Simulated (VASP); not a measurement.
A run of VASP 6.6.1:

File INCAR:

```
SYSTEM = Mo17PS36
  PREC = Accurate
  ENCUT = 520
  EDIFF = 1E-8
  ISMEAR = -1
  SIGMA = 0.01
  LREAL = Auto
  LASPH = .True.
  NELM = 60
  ALGO = Normal
  ISIF = 2
  LWAVE = .False.
  LCHARG = .False.
  GGA = PE
  LEFG = .True.
  NELECT = 458.0
  NBANDS = 262
  LUSENCCL = .False.
```

Contents of KPOINTS:

```
regular mesh
0
Gamma
  3 3 2
  0 0 0
```

File POSCAR:

```
Mo17PS36
1.0
    9.5070000000      0.0000000000      0.0000000000
   -4.7535000000      8.2333035138      0.0000000000
    0.0000000000      0.0000000000     12.3240000000
P Mo S
1 17 36
Direct
    0.1111111111      0.2222222222      0.2500000000
    0.1111111111      0.5555555556      0.2500000000
    0.1111111111      0.8888888889      0.2500000000
    0.4444444444      0.2222222222      0.2500000000
    0.4444444444      0.5555555556      0.2500000000
    0.4444444444      0.8888888889      0.2500000000
    0.7777777778      0.2222222222      0.2500000000
    0.7777777778      0.5555555556      0.2500000000
    0.7777777778      0.8888888889      0.2500000000
    0.2222222222      0.1111111111      0.7500000000
    0.2222222222      0.4444444444      0.7500000000
    0.2222222222      0.7777777778      0.7500000000
    0.5555555556      0.1111111111      0.7500000000
    0.5555555556      0.4444444444      0.7500000000
    0.5555555556      0.7777777778      0.7500000000
    0.8888888889      0.1111111111      0.7500000000
    0.8888888889      0.4444444444      0.7500000000
    0.8888888889      0.7777777778      0.7500000000
    0.1111111111      0.2222222222      0.6230000000
    0.1111111111      0.5555555556      0.6230000000
    0.1111111111      0.8888888889      0.6230000000
    0.4444444444      0.2222222222      0.6230000000
    0.4444444444      0.5555555556      0.6230000000
    0.4444444444      0.8888888889      0.6230000000
    0.7777777778      0.2222222222      0.6230000000
    0.7777777778      0.5555555556      0.6230000000
    0.7777777778      0.8888888889      0.6230000000
    0.2222222222      0.1111111111      0.1230000000
    0.2222222222      0.4444444444      0.1230000000
    0.2222222222      0.7777777778      0.1230000000
    0.5555555556      0.1111111111      0.1230000000
    0.5555555556      0.4444444444      0.1230000000
    0.5555555556      0.7777777778      0.1230000000
    0.8888888889      0.1111111111      0.1230000000
    0.8888888889      0.4444444444      0.1230000000
    0.8888888889      0.7777777778      0.1230000000
    0.1111111111      0.2222222222      0.8770000000
    0.1111111111      0.5555555556      0.8770000000
    0.1111111111      0.8888888889      0.8770000000
    0.4444444444      0.2222222222      0.8770000000
    0.4444444444      0.5555555556      0.8770000000
    0.4444444444      0.8888888889      0.8770000000
    0.7777777778      0.2222222222      0.8770000000
    0.7777777778      0.5555555556      0.8770000000
    0.7777777778      0.8888888889      0.8770000000
    0.2222222222      0.1111111111      0.3770000000
    0.2222222222      0.4444444444      0.3770000000
    0.2222222222      0.7777777778      0.3770000000
    0.5555555556      0.1111111111      0.3770000000
    0.5555555556      0.4444444444      0.3770000000
    0.5555555556      0.7777777778      0.3770000000
    0.8888888889      0.1111111111      0.3770000000
    0.8888888889      0.4444444444      0.3770000000
    0.8888888889      0.7777777778      0.3770000000
```

Potentials or basis: VASP PAW PBE potentials, release 64 (P, Mo_sv, S).

The run is started by

```sh
$ cat potpaw_PBE.64/P/POTCAR potpaw_PBE.64/Mo_sv/POTCAR potpaw_PBE.64/S/POTCAR > POTCAR
$ mpirun -np 1 vasp_std > vasp.out
```

Hardware: 1 × NVIDIA H100 80GB with 1 thread of Intel Xeon 8481C, with other jobs on the host.

Q: Estimate the wall time of this run.

A: Wall time 3 min on 1 × NVIDIA H100 80GB with 1 thread of Intel Xeon 8481C, with other jobs on the host, peak memory 2.2 GiB. Counts: scf iterations 27, k points 6.
